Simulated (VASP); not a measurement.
# CoO (Fm-3m) in VASP: further runs

CoO is run at these levels: LDA+U; tasks: single point.

Everything below comes from runs of VASP 6.6.1. Logs are shortened: lines on timing, memory, paths and dates and some standing lists are left out, and cuts for length are marked.

## Step 1: The cell of the first run

The structure is cubic, space group Fm-3m (No. 225). Conventional cell: a = 4.140 Å, b = 4.140 Å, c = 4.140 Å, α = 90.00°, β = 90.00°, γ = 90.00°. Within 2.7 Å of Co (site symmetry m-3m) lie 6 O at 2.07 Å. Within 2.7 Å of O (site symmetry m-3m) lie 6 Co at 2.07 Å.

## Step 2: Single point, LDA+U, collinear spin, ferromagnetic start (8.87 Å³/atom)

Contents of INCAR:

```
PREC     = Accurate       # precision mode
ENCUT    = 1340           # plane-wave cutoff, eV
EDIFF    = 1E-6           # SCF threshold, eV
ISMEAR   = 0              # smearing method
SIGMA    = 0.05           # smearing width, eV
LREAL    = False          # projectors in reciprocal space
LASPH    = True           # aspherical terms in the spheres
NELM     = 200            # most SCF steps
ALGO     = Normal         # electronic algorithm
ISIF     = 2              # what is computed and relaxed
LWAVE    = False          # write WAVECAR
LCHARG   = False          # write CHGCAR
ISPIN    = 2              # spin polarisation
MAGMOM   = 2.79 0.31      # initial moments
LORBIT   = 11             # projections on sites
LMAXMIX  = 4              # l up to which the mixer works
LDAU     = True           # DFT+U
LDAUTYPE = 2            
LDAUL    = 2 -1           # shell
LDAUU    = 3.3 0          # U, eV
LDAUJ    = 0 0          
LDAUPRINT= 1            
GGA      = CA             # functional
NBANDS   = 22             # bands
GGA_COMPAT= False
```

Contents of KPOINTS:

```
Automatic mesh
0
Gamma
  10 10 10
```

Contents of POSCAR:

```
CoO
1.0
    0.0000000000      2.0700633910      2.0700633910
    2.0700633910      0.0000000000      2.0700633910
    2.0700633910      2.0700633910      0.0000000000
Co O
1 1
Direct
    0.0000000000      0.0000000000      0.0000000000
    0.5000000000      0.5000000000      0.5000000000
```

Potentials or basis: VASP PAW LDA potentials, release 64 (Co_sv, O_h).

Run with:

```sh
$ cat potpaw_LDA.64/Co_sv/POTCAR potpaw_LDA.64/O_h/POTCAR > POTCAR
$ mpirun -np 1 vasp_std > vasp.out
```

OUTCAR:

```text
PREC = Accurate
   ENCUT = 1340
   EDIFF = 1E-6
   ISMEAR = 0
   LREAL = False
   LASPH = True
   NELM = 200
   ISIF = 2
   ISPIN = 2
   LORBIT = 11
   GGA = CA

 ion  position               nearest neighbor table
   1  0.000  0.000  0.000-
   2  0.500  0.500  0.500-

  LATTYP: Found a face centered cubic cell.
 ALAT       =     4.1401267820

  Lattice vectors:

 A1 = (   0.0000000000,   2.0700633910,   2.0700633910)
 A2 = (   2.0700633910,   0.0000000000,   2.0700633910)
 A3 = (   2.0700633910,   2.0700633910,   0.0000000000)

Analysis of symmetry for initial positions (statically):
=====================================================================
 Subroutine PRICEL returns:
 Original cell was already a primitive cell.

 Routine SETGRP: Setting up the symmetry group for a
 face centered cubic supercell.

 Subroutine GETGRP returns: Found 48 space group operations
 (whereof 48 operations were pure point group operations)
 out of a pool of 48 trial point group operations.

The static configuration has the point symmetry O_h .

Analysis of symmetry for dynamics (positions and initial velocities):
=====================================================================
 Subroutine PRICEL returns:
 Original cell was already a primitive cell.

 Routine SETGRP: Setting up the symmetry group for a
 face centered cubic supercell.

 Subroutine GETGRP returns: Found 48 space group operations
 (whereof 48 operations were pure point group operations)
 out of a pool of 48 trial point group operations.

The dynamic configuration has the point symmetry O_h .

Analysis of structural, dynamic, and magnetic symmetry:
=====================================================================
 Subroutine PRICEL returns:
 Original cell was already a primitive cell.

 Routine SETGRP: Setting up the symmetry group for a
 face centered cubic supercell.

 Subroutine GETGRP returns: Found 48 space group operations
 (whereof 48 operations were pure point group operations)
 out of a pool of 48 trial point group operations.

The overall configuration has the point symmetry O_h .

 Subroutine INISYM returns: Found 48 space group operations
 (whereof 48 operations are pure point group operations),
 and found     1 'primitive' translations

----------------------------------------------------------------------------------------

                                     Primitive cell

  volume of cell :      17.7411

  direct lattice vectors                    reciprocal lattice vectors
     0.000000000  2.070063391  2.070063391    -0.241538497  0.241538497  0.241538497
     2.070063391  0.000000000  2.070063391     0.241538497 -0.241538497  0.241538497
     2.070063391  2.070063391  0.000000000     0.241538497  0.241538497 -0.241538497

  length of vectors
     2.927511723  2.927511723  2.927511723     0.418356949  0.418356949  0.418356949

  position of ions in fractional coordinates (direct lattice)
     0.000000000  0.000000000  0.000000000
     0.500000000  0.500000000  0.500000000

  ion indices of the primitive-cell ions
   primitive index   ion index
                 1           1
                 2           2

----------------------------------------------------------------------------------------

 KPOINTS: Automatic mesh

Automatic generation of k-mesh.
 Grid dimensions read from file:
 generate k-points for:   10   10   10

 Generating k-lattice:

  Cartesian coordinates                     Fractional coordinates (reciprocal lattice)
    -0.024153850  0.024153850  0.024153850     0.100000000  0.000000000  0.000000000
     0.024153850 -0.024153850  0.024153850     0.000000000  0.100000000  0.000000000
     0.024153850  0.024153850 -0.024153850     0.000000000  0.000000000  0.100000000

  Length of vectors
     0.041835695  0.041835695  0.041835695

  Shift w.r.t. Gamma in fractional coordinates (k-lattice)
     0.000000000  0.000000000  0.000000000

 Subroutine IBZKPT returns following result:
 ===========================================

 Found     47 irreducible k-points:

 Following reciprocal coordinates:
            Coordinates               Weight
  0.000000  0.000000  0.000000      1.000000
  0.100000  0.000000  0.000000      8.000000
  0.200000  0.000000  0.000000      8.000000
  0.300000  0.000000  0.000000      8.000000
  0.400000  0.000000  0.000000      8.000000
  0.500000  0.000000  0.000000      4.000000
[... 16 lines left out ...]
  0.300000  0.300000  0.000000      6.000000
  0.400000  0.300000  0.000000     24.000000
 [... further k-points ...]
   k-points           NKPTS =     47   k-points in BZ     NKDIM =     47   number of bands    NBANDS=     22
   number of dos      NEDOS =    301   number of ions     NIONS =      2
   total plane-waves  NPLWV =  46656
   dimension x,y,z NGX =    36 NGY =   36 NGZ =   36
   dimension x,y,z NGXF=    72 NGYF=   72 NGZF=   72
   ions per type =               1   1
   NGX,Y,Z   is equivalent  to a cutoff of  20.44, 20.44, 20.44 a.u.
   NGXF,Y,Z  is equivalent  to a cutoff of  40.89, 40.89, 40.89 a.u.
 SYSTEM =  unknown system
   PREC   = accura    normal or accurate (medium, high low for compatibility)
   ISTART =      0    job   : 0-new  1-cont  2-samecut
   ICHARG =      2    charge: 1-file 2-atom 10-const
   ISPIN  =      2    spin polarized calculation?
   LNONCOLLINEAR =      F non collinear calculations
   LSORBIT =      F    spin-orbit coupling
   LASPH  =      T    aspherical Exc in radial PAW
   ENCUT  = 1340.0 eV  98.49 Ry    9.92 a.u.   8.74  8.74  8.74*2*pi/ulx,y,z
   NELM   =    200;   NELMIN=  2; NELMDL= -5     # of ELM steps
   EDIFF  = 0.1E-05   stopping-criterion for ELM
   LREAL  =      F    real-space projection
   EDIFFG = 0.1E-04   stopping-criterion for IOM
   NSW    =      0    number of steps for IOM
   IBRION =     -1    ionic relax: 0-MD 1-quasi-New 2-CG
   NFREE  =      0    steps in history (QN), initial steepest desc. (CG)
   ISIF   =      2    stress and relaxation
   ISYM   =      2    0-nonsym 1-usesym 2-fastsym
   POTIM  = 0.5000    time-step for ionic-motion
   TEBEG  =    0.0;   TEEND  =   0.0 temperature during run
   PSTRESS=    0.0 pullay stress
   NELECT =      23.0000    total number of electrons
   NUPDOWN=      -1.0000    fix difference up-down
   EMIN   =  10.00;   EMAX   =-10.00  energy-range for DOS
   EFERMI =   0.00;   METHOD = LEGACY
   ISMEAR =     0;   SIGMA  =   0.05  broadening in eV -4-tet -1-fermi 0-gaus
   EFERMI_NEDOS =   21; number of points for ismear=-14 and -15
   IALGO  =     38    algorithm
   IMIX   =      4    mixing-type and parameters
     AMIX     =   0.40;   BMIX     =  1.00
     AMIX_MAG =   1.60;   BMIX_MAG =  1.00
  volume/ion in A,a.u.               =       8.87        59.86
  Fermi-wavevector in a.u.,A,eV,Ry     =   1.785078  3.373308 43.354999  3.186503
  Thomas-Fermi vector in A             =   2.848934
   LORBIT       =     11    0 simple, 1 ext, 2 COOP (PROOUT), +10 PAW based schemes
 LDA+U is selected, type is set to LDAUTYPE =  2
   angular momentum for each species LDAUL =     2   -1
   U (eV)           for each species LDAUU =   3.3  0.0
   J (eV)           for each species LDAUJ =   0.0  0.0
   GGA     = CA    functional components
   LHFCALC =     F    Hartree Fock is set to
   AEXX    =    0.0000 exact exchange contribution
   IVDW    =     0    specifies the selected vdW correction
   LEPSILON=     F    determine dielectric tensor
   LRPA    =     F    only Hartree local field effects (RPA)
 spin polarized calculation
 Gauss-broadening in eV      SIGMA  =   0.05
  energy-cutoff  :     1340.00
  volume of cell :       17.74
 maximum number of plane-waves:      1996
   NGX = 17   NGY = 17   NGZ = 17

atom =   1  type =  1  l = 2

 onsite density matrix

spin component  1

  0.9216 -0.0000 -0.0000 -0.0000 -0.0000
 -0.0000  0.9216 -0.0000 -0.0000  0.0000
 -0.0000 -0.0000  0.9585 -0.0000 -0.0000
 -0.0000 -0.0000 -0.0000  0.9216  0.0000
 -0.0000  0.0000 -0.0000  0.0000  0.9585

spin component  2

  0.5999 -0.0000 -0.0000 -0.0000  0.0000
 -0.0000  0.5999 -0.0000  0.0000 -0.0000
 -0.0000 -0.0000  0.1273  0.0000  0.0000
 -0.0000  0.0000  0.0000  0.5999 -0.0000
  0.0000 -0.0000  0.0000 -0.0000  0.1273

 occupancies and eigenvectors

  o =  0.1273  v =  0.0000  0.0000  0.0000  0.0000  0.0000  0.0000 -0.0000  1.0000  0.0000  0.0035      0.0000  0.0000  0.0000  0.0000  0.0000  0.0000  0.0000  0.0000  0.0000  0.0000
  o =  0.1273  v =  0.0000  0.0000  0.0000  0.0000  0.0000  0.0000 -0.0000 -0.0035 -0.0000  1.0000      0.0000  0.0000  0.0000  0.0000  0.0000  0.0000  0.0000  0.0000  0.0000  0.0000
  o =  0.5999  v =  0.0000  0.0000  0.0000  0.0000  0.0000  1.0000  0.0000  0.0000  0.0000  0.0000      0.0000  0.0000  0.0000  0.0000  0.0000  0.0000  0.0000  0.0000  0.0000  0.0000
  o =  0.5999  v =  0.0000  0.0000  0.0000  0.0000  0.0000  0.0000 -0.0442 -0.0000  0.9990  0.0000      0.0000  0.0000  0.0000  0.0000  0.0000  0.0000  0.0000  0.0000  0.0000  0.0000
  o =  0.5999  v =  0.0000  0.0000  0.0000  0.0000  0.0000  0.0000 -0.9990 -0.0000 -0.0442  0.0000      0.0000  0.0000  0.0000  0.0000  0.0000  0.0000  0.0000  0.0000  0.0000  0.0000
  o =  0.9216  v =  1.0000  0.0000  0.0000  0.0000  0.0000  0.0000  0.0000  0.0000  0.0000  0.0000      0.0000  0.0000  0.0000  0.0000  0.0000  0.0000  0.0000  0.0000  0.0000  0.0000
  o =  0.9216  v =  0.0000 -0.8117  0.0000  0.5841 -0.0000  0.0000  0.0000  0.0000  0.0000  0.0000      0.0000  0.0000  0.0000  0.0000  0.0000  0.0000  0.0000  0.0000  0.0000  0.0000
  o =  0.9216  v =  0.0000 -0.5841  0.0000 -0.8117 -0.0000  0.0000  0.0000  0.0000  0.0000  0.0000      0.0000  0.0000  0.0000  0.0000  0.0000  0.0000  0.0000  0.0000  0.0000  0.0000
  o =  0.9585  v =  0.0000  0.0000  0.0214 -0.0000 -0.9998  0.0000  0.0000  0.0000  0.0000  0.0000      0.0000  0.0000  0.0000  0.0000  0.0000  0.0000  0.0000  0.0000  0.0000  0.0000
  o =  0.9585  v =  0.0000  0.0000  0.9998 -0.0000  0.0214  0.0000  0.0000  0.0000  0.0000  0.0000      0.0000  0.0000  0.0000  0.0000  0.0000  0.0000  0.0000  0.0000  0.0000  0.0000

 number of electron      23.0000003 magnetization       2.9989536

 Free energy of the ion-electron system (eV)
  ---------------------------------------------------
  ext. energy  EPLUGINS =         0.00000000
  ---------------------------------------------------
  free energy    TOTEN  =       -12.61842051 eV

  energy without entropy =      -12.61416921  energy(sigma->0) =      -12.61629486

 E-fermi :  10.0365     XC(G=0): -13.7200

 val. band max:       10.0235354822   @ k =   0.4000   0.2000   0.1000
 cond. band min:      10.0394411176   @ k =  -0.4000   0.4000   0.0000
 fundamental gap:      0.0159056354
 Fermi energy:        10.0364703696

 spin component 1

 k-point     1 :       0.0000    0.0000    0.0000
  band No.  band energies     occupation
      1     -85.6539      1.00000
      2     -49.4607      1.00000
      3     -49.4607      1.00000
      4     -49.4607      1.00000
      5     -10.3392      1.00000
      6       5.5344      1.00000
[... 589 lines left out ...]
     21      40.8033      0.00000
     22      41.9718      0.00000

 [... further k-points ...]

 spin component 2

 k-point     1 :       0.0000    0.0000    0.0000
  band No.  band energies     occupation
      1     -82.6898      1.00000
      2     -46.5856      1.00000
      3     -46.5856      1.00000
      4     -46.5856      1.00000
      5      -9.8564      1.00000
      6       7.4852      1.00000
[... 589 lines left out ...]
     21      41.4693      0.00000
     22      42.5888      0.00000

 [... further k-points ...]

------------------------ aborting loop because EDIFF is reached ----------------------------------------

  FORCE on cell =-STRESS in cart. coord.  units (eV):
  Direction    XX          YY          ZZ          XY          YZ          ZX
  --------------------------------------------------------------------------------------
  -------------------------------------------------------------------------------------
  Total       -0.0077234     -0.0077234     -0.0077234      0.0000000     -0.0000000     -0.0000000
  in kB       -0.6974930     -0.6974930     -0.6974930      0.0000000     -0.0000000     -0.0000000
  external PRESSURE =      -0.6974930 kB  Pullay stress =       0.0000000 kB

 VOLUME and BASIS-vectors are now :
 -----------------------------------------------------------------------------
  energy-cutoff  :     1340.00
  volume of cell :       17.74
      direct lattice vectors                 reciprocal lattice vectors
     0.000000000  2.070063391  2.070063391    -0.241538497  0.241538497  0.241538497
     2.070063391  0.000000000  2.070063391     0.241538497 -0.241538497  0.241538497
     2.070063391  2.070063391  0.000000000     0.241538497  0.241538497 -0.241538497

 POSITION                                       TOTAL-FORCE (eV/Angst)
 -----------------------------------------------------------------------------------
      0.00000      0.00000      0.00000         0.000000      0.000000     -0.000000
      2.07006      2.07006      2.07006         0.000000      0.000000      0.000000
 -----------------------------------------------------------------------------------
    total drift:                                0.000000      0.000000      0.000000

  FREE ENERGIE OF THE ION-ELECTRON SYSTEM (eV)
  ---------------------------------------------------
  free  energy   TOTEN  =       -12.6184205109 eV

  energy  without entropy=      -12.6141692120  energy(sigma->0) =      -12.61629486

 total charge

# of ion       s       p       d       tot
------------------------------------------
    1        2.158   6.080   6.708  14.946
    2        1.021   2.331   0.000   3.351
--------------------------------------------------
tot          3.178   8.411   6.708  18.297

 magnetization (x)

# of ion       s       p       d       tot
------------------------------------------
    1        0.013   0.011   2.623   2.648
    2        0.028   0.197   0.000   0.225
--------------------------------------------------
tot          0.041   0.208   2.623   2.873
```

Run time: 60 s. Hardware: 1 thread of Intel Xeon 6975P-C (Granite Rapids), shared host; peak memory 0.25 GiB.

Results:

| Item | Value |
| --- | --- |
| Free energy | -12.6184 eV |
| Pressure | -0.1 GPa |
| Band gap on the k mesh | zero (filled and empty bands overlap) |
| Net moment | 3.00 μB per cell |
| Site moments | Co +2.65; O +0.23 μB |
| Valence electrons inside the program's atomic spheres | Co 14.95; O 3.35 |

Levels at points of the mesh, in eV from the Fermi level:
Spin up:
```csv
k point,band 9,band 10,band 11,band 12,band 13,band 14,band 15,band 16,band 17,band 18
"(0.00, 0.00, 0.00)",-4.31,-4.31,-3.10,-3.10,-3.10,1.78,17.12,18.38,18.38,18.38
"(0.50, 0.00, 0.00)",-3.51,-3.51,-2.66,-0.06,-0.06,5.38,10.32,14.00,14.00,21.37
"(0.50, 0.50, 0.00)",-4.47,-4.11,-3.32,-3.20,-3.20,6.52,10.55,11.69,16.79,16.79
```
Spin down:
```tsv
k point	band 7	band 8	band 9	band 10	band 11	band 12	band 13	band 14
(0.00, 0.00, 0.00)	-2.55	-2.55	-1.33	-1.33	-1.33	0.90	0.90	2.31
(0.50, 0.00, 0.00)	-4.75	-4.75	-0.13	-0.13	0.22	3.84	3.84	5.73
(0.50, 0.50, 0.00)	-3.95	-3.95	-2.64	0.12	0.12	1.49	2.15	7.30
```

Eigenvalues of the final occupation matrices:
| site | spin | trace | eigenvalues |
| --- | --- | --- | --- |
| site 1 d | 1 | 4.68 | 0.92 0.92 0.92 0.96 0.96 |
| site 1 d | 2 | 2.05 | 0.13 0.13 0.60 0.60 0.60 |

Caveat: a cell with one magnetic atom can't hold antiferromagnetic order, which such compounds often take.

## Step 3: Single point, LDA+U, collinear spin, ferromagnetic start (9.42 Å³/atom)

This run uses another cell than the first one, of 9.42 Å³/atom.

Contents of INCAR:

```
ALGO = Normal
EDIFF = 1E-6
ENCUT = 1340
GGA = CA
GGA_COMPAT = False
ISIF = 2
ISMEAR = 0
ISPIN = 2
LASPH = True
LCHARG = True
LDAU = True
LDAUJ = 0 0
LDAUL = 2 -1
LDAUPRINT = 1
LDAUTYPE = 2
LDAUU = 3.3 0
LELF = True
LMAXMIX = 4
LORBIT = 11
LREAL = False
LVHAR = True
LWAVE = False
MAGMOM = 2.82 0.3
NBANDS = 22
NELM = 200
PREC = Accurate
SIGMA = 0.05
```

Contents of KPOINTS:

```
k-points
0
Gamma
  10 10 10
```

Contents of POSCAR:

```
CoO
1.0
    0.0000000000      2.1123212002      2.1123212002
    2.1123212002      0.0000000000      2.1123212002
    2.1123212002      2.1123212002      0.0000000000
Co O
1 1
Direct
    0.0000000000      0.0000000000      0.0000000000
    0.5000000000      0.5000000000      0.5000000000
```

Potentials or basis: VASP PAW LDA potentials, release 64 (Co_sv, O_h).

Run with:

```sh
$ cat potpaw_LDA.64/Co_sv/POTCAR potpaw_LDA.64/O_h/POTCAR > POTCAR
$ mpirun -np 1 vasp_std > vasp.out
```

Wall time 2.1 min (1 thread of Intel Xeon Platinum 8259CL at 2.50GHz (Skylake/Cascade Lake), shared host); peak memory 0.26 GiB.

It converged, with:

```
Free energy                                           : -12.5745 eV
Pressure                                              : -12.6 GPa
Band gap on the k mesh                                : zero (filled and empty bands overlap)
Net moment                                            : 3.00 μB per cell
Site moments                                          : Co +2.65; O +0.22 μB
Valence electrons inside the program's atomic spheres : Co 14.91; O 3.33
```

Levels at points of the mesh, in eV from the Fermi level:
Spin up:
| k point | band 11 | band 12 | band 13 | band 14 | band 15 | band 16 |
| --- | --- | --- | --- | --- | --- | --- |
| (0.00, 0.00, 0.00) | -2.85 | -2.85 | -2.85 | 1.40 | 16.93 | 17.92 |
| (0.50, 0.00, 0.00) | -2.67 | -0.19 | -0.19 | 5.24 | 9.72 | 13.58 |
| (0.50, 0.50, 0.00) | -3.43 | -3.21 | -3.21 | 6.07 | 10.14 | 11.43 |
Spin down:
```
           k point  band 7  band 8  band 9  band 10  band 11  band 12  band 13  band 14
(0.00, 0.00, 0.00)   -2.33   -2.33   -1.20    -1.20    -1.20     1.00     1.00     1.91
(0.50, 0.00, 0.00)   -4.35   -4.35   -0.12    -0.12     0.20     3.67     3.67     5.57
(0.50, 0.50, 0.00)   -3.65   -3.65   -2.37     0.10     0.10     1.53     2.06     6.85
```

Eigenvalues of the final occupation matrices:
```csv
site,spin,trace,eigenvalues
site 1 d,1,4.67,0.92 0.92 0.92 0.95 0.95
site 1 d,2,2.04,0.12 0.12 0.60 0.60 0.60
```

Caveat: the cell stands under tension; a cell with one magnetic atom can't hold antiferromagnetic order, which such compounds often take.
